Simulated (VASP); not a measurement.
Set up this calculation in VASP 6.6.1, as the native input.

| Item | Value |
| --- | --- |
| Task | single point |
| Functional | PBE |
| Potentials or basis | VASP PAW PBE potentials, release 64 (Zr_sv, C) |
| Cutoff | 600 eV |
| k mesh | 16 × 16 × 16 |
| Occupations | gaussian, width 0.1 eV |
| Spin | no spin polarisation |
| Dipole correction | no |
| Further INCAR settings | ALGO = Normal; EDIFF = 1e-06; NBANDS = 15 |

The structure of ZrC lies in POSCAR:

```
ZrC
1.0
    0.0000000000      2.3544807744      2.3544807744
    2.3544807744      0.0000000000      2.3544807744
    2.3544807744      2.3544807744      0.0000000000
Zr C
1 1
Direct
    0.0000000000      0.0000000000      0.0000000000
    0.5000000000      0.5000000000      0.5000000000
```

These files were run (other wordings do the same):

INCAR

```
PREC     = Accurate       # precision mode
ENCUT    = 600            # plane-wave cutoff, eV
EDIFF    = 1E-6           # SCF threshold, eV
ISMEAR   = 0              # smearing method
SIGMA    = 0.1            # smearing width, eV
LREAL    = F              # projectors in reciprocal space
LASPH    = T              # aspherical terms in the spheres
NELM     = 120            # most SCF steps
ALGO     = Normal         # electronic algorithm
ISIF     = 2              # what is computed and relaxed
LWAVE    = F              # write WAVECAR
LCHARG   = F              # write CHGCAR
GGA      = PE             # functional
NBANDS   = 15             # bands
GGA_COMPAT= F
```

KPOINTS

```
Automatic mesh
0
Gamma
  16 16 16
```

Potentials or basis: VASP PAW PBE potentials, release 64 (Zr_sv, C).

Launch:

```console
$ cat potpaw_PBE.64/Zr_sv/POTCAR potpaw_PBE.64/C/POTCAR > POTCAR
$ mpirun -np 1 vasp_std > vasp.out
```

It gave:

The pressure is 0.1 GPa and the band gap on the k mesh is zero (bands 8 and 9 overlap by 1.30 eV).

Wall time 70 s on 1 thread of Intel Xeon 8481C (shared host), peak memory 0.21 GiB.
